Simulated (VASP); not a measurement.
# NaTiO2 (R-3m) in VASP: notebook

NaTiO2 is run at these levels: LDA; tasks: single point.

All numbers are computed with VASP 6.6.1; they aren't measurements. Logs are shortened: lines on timing, memory, paths and dates and some standing lists are left out, and cuts for length are marked.

## (1) The cell of the first run

It takes space group R-3m (No. 166, trigonal). Conventional cell: a = 3.013 Å, b = 3.013 Å, c = 16.197 Å, α = 90.00°, β = 90.00°, γ = 120.00°. Within 3.3 Å of Na (site symmetry -3m) lie 6 O at 2.35 Å and 6 Na at 3.01 Å and 6 Ti at 3.21 Å. Within 2.7 Å of Ti (site symmetry -3m) lie 6 O at 2.07 Å. O (site symmetry 3m) has 3 Ti at 2.07 Å and 3 Na at 2.35 Å within 2.7 Å.

## (2) Single point, LDA

File INCAR:

```
SYSTEM = NaTiO2
PREC = Accurate
ENCUT = 520
EDIFF = 1E-6
ISMEAR = -1
SIGMA = 0.03
LREAL = .FALSE.
LASPH = .TRUE.
NELM = 100
ALGO = Normal
ISIF = 2
LWAVE = .FALSE.
LCHARG = .FALSE.
GGA = CA
NBANDS = 24
```

File KPOINTS:

```
Automatic mesh
0
G
  10 10 10
  0 0 0
```

File POSCAR:

```
NaTiO2
1.0
    1.5065914500      0.8698309792      5.3990454898
   -1.5065914500      0.8698309792      5.3990454898
    0.0000000000     -1.7396619584      5.3990454898
Na Ti O
1 1 2
Direct
    0.0000000000      0.0000000000      0.0000000000
    0.5000000000      0.5000000000      0.5000000000
    0.7638036100      0.7638036100      0.7638036100
    0.2361963900      0.2361963900      0.2361963900
```

Potentials or basis: VASP PAW LDA potentials, release 64 (Na_pv, Ti_sv, O).

Started as:

```sh
cat potpaw_LDA.64/Na_pv/POTCAR potpaw_LDA.64/Ti_sv/POTCAR potpaw_LDA.64/O/POTCAR > POTCAR
mpirun -np 1 vasp_std > vasp.out
```

OUTCAR:

```text
SYSTEM = NaTiO2
   PREC = Accurate
   ENCUT = 520
   EDIFF = 1E-6
   ISMEAR = -1
   LREAL = .FALSE.
   LASPH = .TRUE.
   NELM = 100
   ISIF = 2
   GGA = CA

 ion  position               nearest neighbor table
   1  0.000  0.000  0.000-   3 2.35   4 2.35   3 2.35   3 2.35   4 2.35   4 2.35
   2  0.500  0.500  0.500-   4 2.07   3 2.07   4 2.07   4 2.07   3 2.07   3 2.07
   3  0.764  0.764  0.764-   2 2.07   2 2.07   2 2.07   1 2.35   1 2.35   1 2.35
   4  0.236  0.236  0.236-   2 2.07   2 2.07   2 2.07   1 2.35   1 2.35   1 2.35

  LATTYP: Found a trigonal (rhomboedric) cell.
 ALAT       =     5.6723994862
 COS(alpha) =     0.8589128780

  Lattice vectors:

 A1 = (   1.5065914500,   0.8698309792,   5.3990454898)
 A2 = (  -1.5065914500,   0.8698309792,   5.3990454898)
 A3 = (   0.0000000000,  -1.7396619584,   5.3990454898)

Analysis of symmetry for initial positions (statically):
=====================================================================
 Subroutine PRICEL returns:
 Original cell was already a primitive cell.

 Routine SETGRP: Setting up the symmetry group for a
 trigonal (rhombohedral) supercell.

 Subroutine GETGRP returns: Found 12 space group operations
 (whereof 12 operations were pure point group operations)
 out of a pool of 12 trial point group operations.

The static configuration has the point symmetry D_3d.

Analysis of symmetry for dynamics (positions and initial velocities):
=====================================================================
 Subroutine PRICEL returns:
 Original cell was already a primitive cell.

 Routine SETGRP: Setting up the symmetry group for a
 trigonal (rhombohedral) supercell.

 Subroutine GETGRP returns: Found 12 space group operations
 (whereof 12 operations were pure point group operations)
 out of a pool of 12 trial point group operations.

The dynamic configuration has the point symmetry D_3d.

 Subroutine INISYM returns: Found 12 space group operations
 (whereof 12 operations are pure point group operations),
 and found     1 'primitive' translations

----------------------------------------------------------------------------------------

                                     Primitive cell

  volume of cell :      42.4520

  direct lattice vectors                    reciprocal lattice vectors
     1.506591450  0.869830979  5.399045490     0.331874975  0.191608106  0.061739308
    -1.506591450  0.869830979  5.399045490    -0.331874975  0.191608106  0.061739308
     0.000000000 -1.739661958  5.399045490     0.000000000 -0.383216212  0.061739308

  length of vectors
     5.672399486  5.672399486  5.672399486     0.388157710  0.388157710  0.388157710

  position of ions in fractional coordinates (direct lattice)
     0.000000000  0.000000000  0.000000000
     0.500000000  0.500000000  0.500000000
     0.763803610  0.763803610  0.763803610
     0.236196390  0.236196390  0.236196390

  ion indices of the primitive-cell ions
   primitive index   ion index
                 1           1
                 2           2
                 3           3
                 4           4

----------------------------------------------------------------------------------------

 KPOINTS: Automatic mesh

Automatic generation of k-mesh.
 Grid dimensions read from file:
 generate k-points for:   10   10   10

 Generating k-lattice:

  Cartesian coordinates                     Fractional coordinates (reciprocal lattice)
     0.033187498  0.019160811  0.006173931     0.100000000 -0.000000000  0.000000000
    -0.033187498  0.019160811  0.006173931    -0.000000000  0.100000000  0.000000000
     0.000000000 -0.038321621  0.006173931     0.000000000  0.000000000  0.100000000

  Length of vectors
     0.038815771  0.038815771  0.038815771

  Shift w.r.t. Gamma in fractional coordinates (k-lattice)
     0.000000000  0.000000000  0.000000000

 Subroutine IBZKPT returns following result:
 ===========================================

 Found    116 irreducible k-points:

 Following reciprocal coordinates:
            Coordinates               Weight
[... 46 lines left out ...]
  band No.  band energies     occupation
      1     -50.6012      2.00000
      2     -27.2445      2.00000
      3     -27.0764      2.00000
      4     -27.0764      2.00000
      5     -17.3172      2.00000
      6     -17.1577      2.00000
[... 16 lines left out ...]
     23      14.8835      0.00000
     24      20.9740      0.00000

 k-point     2 :       0.1000    0.0000    0.0000
  band No.  band energies     occupation
      1     -50.5949      2.00000
      2     -27.2321      2.00000
      3     -27.1275      2.00000
      4     -27.0864      2.00000
      5     -17.3079      2.00000
      6     -17.1865      2.00000
[... 16 lines left out ...]
     23      15.0036      0.00000
     24      20.2799      0.00000

 k-point     3 :       0.2000    0.0000    0.0000
  band No.  band energies     occupation
      1     -50.5783      2.00000
      2     -27.2608      2.00000
      3     -27.1980      2.00000
      4     -27.1125      2.00000
      5     -17.2840      2.00000
      6     -17.2583      2.00000
[... 16 lines left out ...]
     23      15.4288      0.00000
     24      19.0485      0.00000

 k-point     4 :       0.3000   -0.0000    0.0000
  band No.  band energies     occupation
      1     -50.5577      2.00000
      2     -27.4193      2.00000
      3     -27.1575      2.00000
      4     -27.1445      2.00000
      5     -17.3475      2.00000
      6     -17.2494      2.00000
[... 16 lines left out ...]
     23      15.9790      0.00000
     24      18.0989      0.00000

 k-point     5 :       0.4000    0.0000    0.0000
  band No.  band energies     occupation
      1     -50.5410      2.00000
      2     -27.5448      2.00000
      3     -27.1702      2.00000
      4     -27.1242      2.00000
      5     -17.4155      2.00000
      6     -17.2227      2.00000
[... 451 lines left out ...]
 k-point    22 :      -0.2000    0.2000    0.0000
  band No.  band energies     occupation
      1     -50.5482      2.00000
      2     -27.4421      2.00000
      3     -27.2129      2.00000
      4     -27.1368      2.00000
      5     -17.3579      2.00000
      6     -17.2425      2.00000
[... 16 lines left out ...]
     23      16.0461      0.00000
     24      18.3899      0.00000

 k-point    23 :       0.3000    0.3000    0.0000
  band No.  band energies     occupation
      1     -50.5577      2.00000
      2     -27.4195      2.00000
      3     -27.1577      2.00000
      4     -27.1445      2.00000
      5     -17.3460      2.00000
      6     -17.2498      2.00000
[... 16 lines left out ...]
     23      15.6420      0.00000
     24      17.6337      0.00000

 k-point    24 :       0.4000    0.3000    0.0000
  band No.  band energies     occupation
      1     -50.5462      2.00000
      2     -27.4840      2.00000
      3     -27.1871      2.00000
      4     -27.1338      2.00000
      5     -17.3790      2.00000
      6     -17.2329      2.00000
[... 16 lines left out ...]
     23      15.6929      0.00000
     24      17.5421      0.00000

 [... further k-points ...]
[... 5 lines left out ...]
  --------------------------------------------------------------------------------------
  -------------------------------------------------------------------------------------
  Total       -3.0040826     -3.0040826     -1.2193372     -0.0000000      0.0000000      0.0000000
  in kB     -113.3767087   -113.3767087    -46.0188523     -0.0000000      0.0000000      0.0000000
  external PRESSURE =     -90.9240899 kB  Pullay stress =       0.0000000 kB

 VOLUME and BASIS-vectors are now :
 -----------------------------------------------------------------------------
  energy-cutoff  :      520.00
  volume of cell :       42.45
      direct lattice vectors                 reciprocal lattice vectors
     1.506591450  0.869830979  5.399045490     0.331874975  0.191608106  0.061739308
    -1.506591450  0.869830979  5.399045490    -0.331874975  0.191608106  0.061739308
     0.000000000 -1.739661958  5.399045490     0.000000000 -0.383216212  0.061739308

 POSITION                                       TOTAL-FORCE (eV/Angst)
 -----------------------------------------------------------------------------------
      0.00000      0.00000      0.00000        -0.000000      0.000000      0.000000
      0.00000      0.00000      8.09857         0.000000     -0.000000      0.000000
      0.00000      0.00000     12.37143        -0.000000     -0.000000      0.142077
      0.00000      0.00000      3.82571        -0.000000      0.000000     -0.142077
 -----------------------------------------------------------------------------------
    total drift:                                0.000000      0.000000     -0.000000

  FREE ENERGIE OF THE ION-ELECTRON SYSTEM (eV)
  ---------------------------------------------------
  free  energy   TOTEN  =       -31.7949316610 eV

  energy  without entropy=      -31.7879017104  energy(sigma->0) =      -31.79141669
```

Run time: 3.6 min. Hardware: 1 thread of Intel Xeon 6975P-C (Granite Rapids), shared host; peak memory 0.27 GiB.

Results:

```yaml
Free_energy: -31.7949 eV
Pressure: -9.1 GPa
Largest_force: 0.142 eV/Å
Band_gap_on_the_k_mesh: zero (an odd number of electrons rules out a gap without spin polarisation)
```

Forces in eV/Å, atoms in the order of the input:
```
Na   0.000  0.000  0.000
Ti   0.000  0.000  0.000
O    0.000  0.000  0.142
O    0.000  0.000 -0.142
```

Stress tensor (GPa, compression positive):
```
-11.34   0.00   0.00
  0.00 -11.34   0.00
  0.00   0.00  -4.60
```

Caveat: the stress differs along the axes, from -11 to -5 GPa; an odd number of electrons without spin polarisation forces a metal; a magnetic or distorted state may lie lower; semilocal functionals often make such compounds metallic where correlation or magnetic order opens a gap, which also shifts bond lengths.

## (3) Single point, LDA (11.14 Å³/atom)

This run uses another cell than the first one, of 11.14 Å³/atom.

File INCAR:

```
SYSTEM = NaTiO2
ALGO = Normal ; EDIFF = 1E-6
ENCUT = 520 ; GGA = CA
ISIF = 2 ; ISMEAR = -1
LASPH = .TRUE. ; LCHARG = .TRUE.
LELF = .TRUE. ; LREAL = .FALSE.
LVHAR = .TRUE. ; LWAVE = .FALSE.
NBANDS = 24 ; NELM = 80
PREC = Accurate ; SIGMA = 0.03
```

File KPOINTS:

```
k-points
0
G
  10 10 10
  0 0 0
```

File POSCAR:

```
NaTiO2
1.0
    1.5312940610      0.8840930383      5.4875701661
   -1.5312940610      0.8840930383      5.4875701661
    0.0000000000     -1.7681860767      5.4875701661
Na Ti O
1 1 2
Direct
    0.0000000000      0.0000000000      0.0000000000
    0.5000000000      0.5000000000      0.5000000000
    0.7638036100      0.7638036100      0.7638036100
    0.2361963900      0.2361963900      0.2361963900
```

Potentials or basis: VASP PAW LDA potentials, release 64 (Na_pv, Ti_sv, O).

Started as:

```sh
cat potpaw_LDA.64/Na_pv/POTCAR potpaw_LDA.64/Ti_sv/POTCAR potpaw_LDA.64/O/POTCAR > POTCAR
mpirun -np 1 vasp_std > vasp.out
```

Run time: 3.7 min. Hardware: 1 thread of Intel Xeon 6975P-C (Granite Rapids), shared host; peak memory 0.33 GiB.

Results (log left out):

* Free energy: -31.6333 eV
* Pressure: -15.5 GPa
* Largest force: 0.554 eV/Å
* Band gap on the k mesh: zero (an odd number of electrons rules out a gap without spin polarisation)

Forces in eV/Å, atoms in the order of the input:
```
Na   0.000  0.000  0.000
Ti   0.000  0.000  0.000
O    0.000  0.000  0.554
O    0.000  0.000 -0.554
```

Stress tensor (GPa, compression positive):
```
-17.71   0.00   0.00
  0.00 -17.71   0.00
  0.00   0.00 -11.10
```

Levels at points of the mesh, in eV from the Fermi level:
```csv
k point,band 13,band 14,band 15,band 16,band 17,band 18,band 19,band 20
"(0.00, 0.00, 0.00)",-3.99,-3.57,-3.57,0.13,0.13,0.71,1.71,2.79
"(0.50, 0.00, 0.00)",-5.40,-4.73,-4.34,-0.46,1.30,1.36,2.84,3.08
"(0.50, 0.50, 0.00)",-5.28,-4.49,-4.36,-0.70,1.29,1.37,3.02,3.10
"(0.50, 0.50, 0.50)",-5.23,-3.63,-3.63,0.14,0.14,0.76,2.83,2.83
```

Caveat: the stress differs along the axes, from -18 to -11 GPa; an odd number of electrons without spin polarisation forces a metal; a magnetic or distorted state may lie lower; semilocal functionals often make such compounds metallic where correlation or magnetic order opens a gap, which also shifts bond lengths.

## (4) Single point, LDA (11.67 Å³/atom)

This run uses another cell than the first one, of 11.67 Å³/atom.

File INCAR:

```
PREC     = Accurate       # precision mode
ENCUT    = 520            # plane-wave cutoff, eV
EDIFF    = 1E-6           # SCF threshold, eV
ISMEAR   = -1             # smearing method
SIGMA    = 0.03           # smearing width, eV
LREAL    = False          # projectors in reciprocal space
LASPH    = True           # aspherical terms in the spheres
NELM     = 100            # most SCF steps
ALGO     = Normal         # electronic algorithm
ISIF     = 2              # what is computed and relaxed
LWAVE    = False          # write WAVECAR
LCHARG   = True           # write CHGCAR
GGA      = CA             # functional
LELF     = True           # ELF
LVHAR    = True         
NBANDS   = 24             # bands
```

File KPOINTS:

```
regular mesh
0
Gamma
  10 10 10
```

File POSCAR:

```
NaTiO2
1.0
    1.5552243960      0.8979092237      5.5733273016
   -1.5552243960      0.8979092237      5.5733273016
    0.0000000000     -1.7958184473      5.5733273016
Na Ti O
1 1 2
Direct
    0.0000000000      0.0000000000      0.0000000000
    0.5000000000      0.5000000000      0.5000000000
    0.7638036100      0.7638036100      0.7638036100
    0.2361963900      0.2361963900      0.2361963900
```

Started as:

```sh
cat potpaw_LDA.64/Na_pv/POTCAR potpaw_LDA.64/Ti_sv/POTCAR potpaw_LDA.64/O/POTCAR > POTCAR
mpirun -np 1 vasp_std > vasp.out
```

It took 4 min on 1 thread of Intel Xeon 6975P-C (Granite Rapids), shared host; peak memory 0.34 GiB.

It converged, with:

- Free energy: -31.3981 eV
- Pressure: -20.2 GPa
- Largest force: 0.896 eV/Å
- Band gap on the k mesh: zero (an odd number of electrons rules out a gap without spin polarisation)

Forces in eV/Å, atoms in the order of the input:
```
Na   0.000  0.000  0.000
Ti   0.000  0.000  0.000
O    0.000  0.000  0.896
O    0.000  0.000 -0.896
```

Stress tensor (GPa, compression positive):
```
-22.35   0.00   0.00
  0.00 -22.35   0.00
  0.00   0.00 -15.88
```

Levels at points of the mesh, in eV from the Fermi level:
| k point | band 14 | band 15 | band 16 | band 17 | band 18 | band 19 |
| --- | --- | --- | --- | --- | --- | --- |
| (0.00, 0.00, 0.00) | -3.43 | -3.43 | 0.11 | 0.11 | 0.66 | 1.49 |
| (0.50, 0.00, 0.00) | -4.54 | -4.19 | -0.43 | 1.19 | 1.25 | 2.60 |
| (0.50, 0.50, 0.00) | -4.32 | -4.20 | -0.65 | 1.19 | 1.27 | 2.77 |
| (0.50, 0.50, 0.50) | -3.49 | -3.49 | 0.12 | 0.12 | 0.69 | 2.65 |

Caveat: the stress differs along the axes, from -22 to -16 GPa; an odd number of electrons without spin polarisation forces a metal; a magnetic or distorted state may lie lower; semilocal functionals often make such compounds metallic where correlation or magnetic order opens a gap, which also shifts bond lengths.

## (5) Single point, LDA (12.52 Å³/atom)

This run uses another cell than the first one, of 12.52 Å³/atom.

File INCAR:

```
PREC = Accurate
ENCUT = 520
EDIFF = 1E-6
ISMEAR = -1
SIGMA = 0.03
LREAL = F
LASPH = T
NELM = 80
ALGO = Normal
ISIF = 2
LWAVE = F
LCHARG = T
GGA = CA
LELF = T
LVHAR = T
NBANDS = 24
```

File KPOINTS:

```
Automatic mesh
0
Gamma
  10 10 10
```

File POSCAR:

```
NaTiO2
1.0
    1.5920480368      0.9191693626      5.7052890967
   -1.5920480368      0.9191693626      5.7052890967
    0.0000000000     -1.8383387253      5.7052890967
Na Ti O
1 1 2
Direct
    0.0000000000      0.0000000000      0.0000000000
    0.5000000000      0.5000000000      0.5000000000
    0.7638036100      0.7638036100      0.7638036100
    0.2361963900      0.2361963900      0.2361963900
```

Started as:

```sh
cat potpaw_LDA.64/Na_pv/POTCAR potpaw_LDA.64/Ti_sv/POTCAR potpaw_LDA.64/O/POTCAR > POTCAR
mpirun -np 1 vasp_std > vasp.out
```

Run time: 4.8 min. Hardware: 1 thread of Intel Xeon 6975P-C (Granite Rapids), shared host; peak memory 0.35 GiB.

Results (log left out):

| Property | Result |
| --- | --- |
| Free energy | -30.9137 eV |
| Pressure | -25.4 GPa |
| Largest force | 1.321 eV/Å |
| Band gap on the k mesh | zero (an odd number of electrons rules out a gap without spin polarisation) |

Forces in eV/Å, atoms in the order of the input:
```
Na   0.000  0.000  0.000
Ti   0.000  0.000  0.000
O    0.000  0.000  1.321
O    0.000  0.000 -1.321
```

Stress tensor (GPa, compression positive):
```
-27.44   0.00   0.00
  0.00 -27.44   0.00
  0.00   0.00 -21.32
```

Levels at points of the mesh, in eV from the Fermi level:
```
           k point  band 12  band 13  band 14  band 15  band 16  band 17  band 18  band 19  band 20  band 21
(0.00, 0.00, 0.00)    -4.99    -3.58    -3.23    -3.23     0.10     0.10     0.59     1.20     2.36     2.36
(0.50, 0.00, 0.00)    -4.98    -4.81    -4.27    -3.95    -0.39     1.06     1.11     2.28     2.60     6.28
(0.50, 0.50, 0.00)    -4.80    -4.70    -4.06    -3.96    -0.57     1.06     1.12     2.44     2.62     4.77
(0.50, 0.50, 0.50)    -4.96    -4.69    -3.28    -3.28     0.11     0.11     0.60     2.39     2.39     3.01
```

Caveat: the stress differs along the axes, from -27 to -21 GPa; an odd number of electrons without spin polarisation forces a metal; a magnetic or distorted state may lie lower; semilocal functionals often make such compounds metallic where correlation or magnetic order opens a gap, which also shifts bond lengths.

## (6) Overview

```csv
cell,gap on the mesh (eV),pressure (GPa),largest force (eV/Å)
"a = 5.672 Å, angles 30.8°, 4 atoms",none,-9.1,0.14
"a = 5.765 Å, angles 30.8°, 4 atoms",none,-15.5,0.55
"a = 5.856 Å, angles 30.8°, 4 atoms",none,-20.2,0.90
"a = 5.994 Å, angles 30.8°, 4 atoms",none,-25.4,1.32
```

Alike in all rows: task single point; level LDA; potentials or basis VASP PAW LDA potentials, release 64 (Na_pv, Ti_sv, O); no spin polarisation; k mesh 10 × 10 × 10; cutoff (eV) 520; smearing fermi-dirac 0.03 eV.

Caveats: an odd number of electrons without spin polarisation forces a metal; a magnetic or distorted state may lie lower; semilocal functionals often make such compounds metallic where correlation or magnetic order opens a gap, which also shifts bond lengths; the stress differs along the axes, from -11 to -5 GPa (at least some runs); the stress differs along the axes, from -18 to -11 GPa (at least some runs); the stress differs along the axes, from -22 to -16 GPa (at least some runs); the stress differs along the axes, from -27 to -21 GPa (at least some runs).

Total energies depend on the potentials used, so only differences within one code and one set of settings carry meaning.
